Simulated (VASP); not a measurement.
Write the native input for VASP 6.6.1 that does the following.

| Item | Value |
| --- | --- |
| Task | single point |
| Functional | PBE |
| Potentials or basis | VASP PAW PBE potentials, release 64 (Ag, Sb) |
| Cutoff | 520 eV |
| k mesh | 8 × 8 × 6 |
| Occupations | gaussian, width 0.1 eV |
| Spin | no spin polarisation |
| Dipole correction | no |
| Further INCAR settings | ALGO = Fast; EDIFF = 1e-06; NBANDS = 30 |

The structure of Ag3Sb2 lies in POSCAR:

```
Ag3Sb2
1.0
    5.0449951089     -0.1788346440     -0.0064094368
   -2.5098424851      4.3597555518      0.3283134687
   -0.2104986975     -0.3262838343      5.5417819938
Ag Sb
3 2
Direct
    0.6211256791      0.3771171439     -0.0242616337
    0.0191913169      0.9777607099      0.7490735033
    0.4171944450      0.5784489092      0.5223672487
    0.7430284354      0.2535323117      0.4655864942
    0.2953137836      0.7019916552      0.0324181675
```

The cell was generated, and may not be a known phase.

These files were run (other wordings do the same):

INCAR

```
SYSTEM = Ag3Sb2
  PREC = Accurate
  ENCUT = 520
  EDIFF = 1E-6
  ISMEAR = 0
  SIGMA = 0.1
  LREAL = .FALSE.
  LASPH = .TRUE.
  NELM = 80
  ALGO = Fast
  ISIF = 2
  LWAVE = .FALSE.
  LCHARG = .TRUE.
  GGA = PE
  LELF = .TRUE.
  LVHAR = .TRUE.
  NBANDS = 30
```

KPOINTS

```
regular mesh
0
G
  8 8 6
  0 0 0
```

Potentials or basis: VASP PAW PBE potentials, release 64 (Ag, Sb).

Launch:

```bash
$ cat potpaw_PBE.64/Ag/POTCAR potpaw_PBE.64/Sb/POTCAR > POTCAR
$ mpirun -np 1 vasp_std > vasp.out
```

Results of the run:

| Item | Value |
| --- | --- |
| Pressure | -0.1 GPa |
| Largest force | 0.003 eV/Å |
| Band gap on the k mesh | zero (an odd number of electrons rules out a gap without spin polarisation) |

Caveat: spin-orbit coupling is left out, which moves the levels of the heavy elements.

Wall time 6.3 min on 1 thread of AMD EPYC 9R45 96-Core Processor (Zen 5), with other jobs on the host, peak memory 0.65 GiB.
